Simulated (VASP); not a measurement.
A run of VASP 6.6.1 is set up as follows.

Contents of INCAR:

```
SYSTEM = GaN
PREC = Accurate
ENCUT = 600
EDIFF = 1E-7
ISMEAR = 0
SIGMA = 0.02
LREAL = .FALSE.
LASPH = .TRUE.
NELM = 120
ALGO = Normal
ISIF = 3
LWAVE = .FALSE.
LCHARG = .FALSE.
IBRION = 2
NSW = 100
EDIFFG = -0.002
GGA_COMPAT = .FALSE.
NELMIN = 4
```

File KPOINTS:

```
Automatic mesh
0
G
  10 10 10
  0 0 0
```

File POSCAR:

```
GaN
1.0
    0.0000000000      2.2500000000      2.2500000000
    2.2500000000      0.0000000000      2.2500000000
    2.2500000000      2.2500000000      0.0000000000
Ga N
1 1
Direct
    0.0000000000      0.0000000000      0.0000000000
    0.2500000000      0.2500000000      0.2500000000
```

Potentials or basis: VASP PAW LDA potentials, release 64 (Ga_d, N).

Run with:

```console
$ cat potpaw_LDA.64/Ga_d/POTCAR potpaw_LDA.64/N/POTCAR > POTCAR
$ mpirun -np 1 vasp_std > vasp.out
```

**Question.** Estimate the band gap on the k mesh.

**Answer.** 1.94 eV.

**Question.** Predict the relaxed volume.

**Answer.** 11.11 Å³/atom.

**Question.** Predict the space group after relaxing (to 0.1 Å).

**Answer.** F-43m (No. 216).

**Question.** Estimate the relaxed cell.

**Answer.** a = 3.156 Å, b = 3.156 Å, c = 3.156 Å, α = 60.00°, β = 60.00°, γ = 60.00°.

The path:
| step | energy change (eV) | largest force (eV/Å) | pressure (GPa) | volume (Å³) |
| --- | --- | --- | --- | --- |
| 1 | 0.0000 | 0.0000 | -4.77 | 22.78 |
| 2 | -0.0001 | 0.0000 | 5.16 | 21.68 |
| 3 | -0.0086 | 0.0000 | -0.06 | 22.22 |
| 4 | -0.0086 | 0.0000 | 0.08 | 22.21 |
| 5 | -0.0086 | 0.0000 | -0.11 | 22.23 |
| 6 | -0.0086 | 0.0000 | 0.01 | 22.22 |

Cost: the LDA cell relaxation behind this (2 atoms in its input) took 74 s (wall time) on one MPI rank of Intel Xeon 8481C. The host was shared with other jobs, which can slow a run.
